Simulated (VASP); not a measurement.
Here is a VASP 6.6.1 calculation.

The input POSCAR:

```
TiAl3
1.0
    2.7847609986      0.0000000000      0.0000000000
    0.0000000000      4.6745084989      0.0000000000
    0.0000000000      0.0000000000      4.9022640733
Ti Al
1 3
Direct
    0.0000000000      0.5000000000      0.1637640511
    0.5000000000      0.5000000000      0.6639014191
    0.5000000000      0.0000000000      0.3336653549
    0.0000000000      0.0000000000      0.8386681749
```

The input INCAR.step1:

```
PREC     = Accurate       # precision mode
ENCUT    = 520            # plane-wave cutoff, eV
ISMEAR   = 0              # smearing method
SIGMA    = 0.1            # smearing width, eV
LREAL    = F              # projectors in reciprocal space
LASPH    = T              # aspherical terms in the spheres
NELM     = 80             # most SCF steps
NBANDS   = 18             # bands
GGA      = PE             # functional
ALGO     = Normal         # electronic algorithm
EDIFF    = 1E-4           # SCF threshold, eV
LWAVE    = T              # write WAVECAR
LCHARG   = F              # write CHGCAR
```

INCAR.step2

```
PREC     = Accurate       # precision mode
ENCUT    = 520            # plane-wave cutoff, eV
EDIFF    = 1E-6           # SCF threshold, eV
ISMEAR   = 0              # smearing method
SIGMA    = 0.1            # smearing width, eV
LREAL    = F              # projectors in reciprocal space
LASPH    = T              # aspherical terms in the spheres
NELM     = 80             # most SCF steps
ALGO     = Normal         # electronic algorithm
ISIF     = 2              # what is computed and relaxed
LWAVE    = F              # write WAVECAR
LCHARG   = T              # write CHGCAR
METAGGA  = R2SCAN         # meta-GGA
LMIXTAU  = T            
LELF     = T              # ELF
LVHAR    = T            
NBANDS   = 18             # bands
ISTART   = 1
```

KPOINTS

```
regular mesh
0
Gamma
  14 10 10
```

Potentials or basis: VASP PAW PBE potentials, release 64 (Ti_sv, Al).

Command:

```sh
$ cat potpaw_PBE.64/Ti_sv/POTCAR potpaw_PBE.64/Al/POTCAR > POTCAR
$ cp INCAR.step1 INCAR
$ mpirun -np 1 vasp_std > vasp.out
$ cp INCAR.step2 INCAR
$ mpirun -np 1 vasp_std > vasp.out
```

Problem. Predict the largest force.

Solution. 0.014 eV/Å.

Problem. What does it give for the band gap on the k mesh?

Solution. Zero (an odd number of electrons rules out a gap without spin polarisation).

Forces in eV/Å, atoms in the order of the input:
```
Ti   0.000  0.000  0.000
Al   0.000  0.000  0.004
Al   0.000  0.000  0.009
Al   0.000  0.000 -0.014
```

Caveat: the PAW data sets were made with another functional, which shifts forces and pressure a little.

Time and hardware: the r2SCAN single point behind this (4 atoms in its input) took 14 min of wall time on one MPI rank of Intel Xeon 8259CL. The host was shared, so the time is rough.
